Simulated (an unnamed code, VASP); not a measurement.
## One calculation of ZrGa2S2, two programs

```
Zr Ga S
1.0
     4.55465    0.00000    0.00000
     0.00000    4.55465    0.00000
     0.00000    0.00000    5.42912
Zr Ga S
1 2 2
Direct
  0.50000 0.50000 0.54972
  0.50000 0.00000 0.91792
  0.00000 0.50000 0.91792
  0.50000 0.00000 0.35099
  0.00000 0.50000 0.35099
```

Alike in both runs: functional PBE; k mesh 8 × 8 × 8; occupations gaussian, width 0.1 eV; no spin polarisation.

The unnamed code relaxed the structure, and its values are those at the end. VASP's run is a single point on that final structure, the one shown.

|  | VASP | unnamed code |
| --- | --- | --- |
| version | VASP 6.6.1 | unnamed code |
| potentials or method | VASP PAW PBE potentials, release 64 (Zr_sv, Ga_d, S) | scalar-relativistic, plane waves, PAW |
| plane-wave cutoff (eV) | 520 | 420 |
| valence electrons in the cell | 50 | 50 |

|  | VASP | unnamed code | unnamed code less VASP |
| --- | --- | --- | --- |
| gap on the k mesh at the Fermi level (eV) | none | none | - |
| pressure (GPa) | 0.0 | 0.0 | -0.02 |
| rms of the force components (eV/Å) | 0.004 | 0.001 | -0.0027 |

A gap of «none» marks a metal or a gap that the smearing closes.

How long it took:

|  | unnamed code | VASP |
| --- | --- | --- |
| wall time | 90 s | not given |
| run on | 1 thread | 1 core |
| processor | Arm Neoverse V2 | AMD EPYC 9R45 (Zen 5) |
| launch command | `dft run input.yaml --threads 1 --pin off --max-ram 2560MiB --backend cpu --events-out ev --progress --plain --runs-dir out` | `mpirun -np 1 vasp_std > vasp.out` |

Each run was timed once on a shared host, so it is rough. The unnamed code's time covers its whole relaxation, of 4 steps. The unnamed code was a development build. These times show the scale of the cost.
